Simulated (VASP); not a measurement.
A run of VASP 6.6.1 is set up as follows.

Contents of POSCAR:

```
SrO
1.0
    4.2636120495      0.0000000000      0.0000000000
   -2.1318060248      3.6923963468      0.0000000000
    0.0000000000      0.0000000000      5.1375013374
Sr O
2 2
Direct
    0.3333333333      0.6666666667      0.2500000000
    0.6666666667      0.3333333333      0.7500000000
    0.6666666667      0.3333333333      0.2500000000
    0.3333333333      0.6666666667      0.7500000000
```

INCAR.step1

```
PREC     = Accurate       # precision mode
ENCUT    = 520            # plane-wave cutoff, eV
EDIFF    = 1E-5           # SCF threshold, eV
ISMEAR   = -1             # smearing method
SIGMA    = 0.02           # smearing width, eV
LREAL    = False          # projectors in reciprocal space
LASPH    = True           # aspherical terms in the spheres
NELM     = 60             # most SCF steps
ALGO     = Normal         # electronic algorithm
ISIF     = 2              # what is computed and relaxed
LWAVE    = True           # write WAVECAR
LCHARG   = False          # write CHGCAR
NBANDS   = 24             # bands
GGA      = PE             # functional
KPAR     = 4
```

INCAR.step2

```
PREC     = Accurate       # precision mode
ENCUT    = 520            # plane-wave cutoff, eV
EDIFF    = 1E-7           # SCF threshold, eV
ISMEAR   = -1             # smearing method
SIGMA    = 0.02           # smearing width, eV
LREAL    = False          # projectors in reciprocal space
LASPH    = True           # aspherical terms in the spheres
NELM     = 60             # most SCF steps
ALGO     = Normal         # electronic algorithm
ISIF     = 2              # what is computed and relaxed
LWAVE    = False          # write WAVECAR
LCHARG   = False          # write CHGCAR
GGA      = PE             # functional
LHFCALC  = True           # exact exchange
HFSCREEN = 0.2079         # screening, 1/A
PRECFOCK = Normal       
NBANDS   = 24             # bands
ISTART   = 1            
KPAR     = 4
```

The input KPOINTS:

```
regular mesh
0
Gamma
  6 6 4
```

Potentials or basis: VASP PAW PBE potentials, release 64 (Sr_sv, O).

Command:

```console
$ cat potpaw_PBE.64/Sr_sv/POTCAR potpaw_PBE.64/O/POTCAR > POTCAR
$ cp INCAR.step1 INCAR
$ mpirun -np 4 vasp_std > vasp.out
$ cp INCAR.step2 INCAR
$ mpirun -np 4 vasp_std > vasp.out
```

Estimate the pressure.

0.5 GPa.

Estimate the band gap on the k mesh.

4.00 eV.

Caveat: the PAW data sets were made with another functional, which shifts forces and pressure a little.

Run time: the HSE06 single point behind this (4 atoms in its input) took 42 min of wall time on 4 MPI ranks of AMD EPYC 9R45 (Zen 5). The host was shared with other jobs, which can slow a run.
